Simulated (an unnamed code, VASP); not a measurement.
Given: the input of a run of VASP 6.6.1 on TiNi.

INCAR

```
SYSTEM = TiNi
PREC = Accurate
ENCUT = 520
EDIFF = 1E-6
ISMEAR = -1
SIGMA = 0.05
LREAL = .FALSE.
LASPH = .TRUE.
NELM = 150
ALGO = Fast
ISIF = 2
LWAVE = .FALSE.
LCHARG = .FALSE.
ISPIN = 2
MAGMOM = 1 1
LORBIT = 11
LMAXMIX = 4
GGA = PS
NBANDS = 22
```

File KPOINTS:

```
regular mesh
0
G
  10 10 8
  0 0 0
```

The input POSCAR:

```
TiNi
1.0
    2.6799546150      0.0000000000      0.0000000000
    0.0000000000      2.6799546150      0.0000000000
    0.0000000000      0.0000000000      3.5082994856
Ni Ti
1 1
Direct
    0.0000000000      0.0000000000      0.0000000000
    0.5000000000      0.5000000000      0.5000000000
```

Potentials or basis: VASP PAW PBE potentials, release 64 (Ni, Ti_sv).

The run is started by

```bash
$ cat potpaw_PBE.64/Ni/POTCAR potpaw_PBE.64/Ti_sv/POTCAR > POTCAR
$ mpirun -np 1 vasp_std > vasp.out
```

Set up the same calculation for the unnamed code. Potentials there: all-electron LAPW, scalar-relativistic.

As run (the cutoff follows the program's own potentials):

File input.yaml:

```yaml
crystal:
  lattice:
    - [2.679954615, 0.0, 0.0]
    - [0.0, 2.679954615, 0.0]
    - [0.0, 0.0, 3.5082994856]
  atoms:
    - { symbol: Ni, position: [0.0, 0.0, 0.0], spin: 1.0 }
    - { symbol: Ti, position: [0.5, 0.5, 0.5], spin: 1.0 }
kpoints:
  mp_grid: { grid: [10, 10, 8] }
scf:
  occupations: { method: fermi_dirac, width: 0.05 }
hamiltonian:
  xc: pbesol
  pseudopotentials: { kind: all_electron, lapw: { basis_error: 0.0005 } }
magnetization:
  spin_polarized: true
output:
  forces: true
  stress: true
  eigenvalues: true
```

Potentials or basis: all-electron LAPW, scalar-relativistic.

Launch:

```sh
$ dft run input.yaml --threads 2 --pin off --max-ram 6144MiB --backend cpu --events-out ev --progress --plain --runs-dir out
```

Both were run:

|  | VASP | unnamed code | unnamed code less VASP |
| --- | --- | --- | --- |
| gap on the k mesh at the Fermi level (eV) | none | none | - |
| pressure (GPa) | 4.0 | 4.1 | +0.08 |
| traceless stress, the component that is largest in VASP (GPa) | -0.87 | -0.69 | +0.182 |
| net moment per atom (μB) | 0.00 | 0.00 | -0.001 |

VASP's potentials were made for PBE, not for PBEsol. A gap of «none» marks a metal or a gap that the smearing closes. The unnamed code ran all-electron here, and VASP with PAW potentials.

Run times:

|  | VASP | unnamed code |
| --- | --- | --- |
| wall time | not given | 41 s |
| run on | 1 core | 2 threads |
| processor | Intel Xeon Platinum 8175M (Skylake/Cascade Lake) | Arm Neoverse V1 |
| launch command | `mpirun -np 1 vasp_std > vasp.out` | `dft run input.yaml --threads 2 --pin off --max-ram 6144MiB --backend cpu --events-out ev --progress --plain --runs-dir out` |

Each run was timed once on a shared host, so it is rough. A run may also have computed things that aren't shown. The unnamed code was a development build.
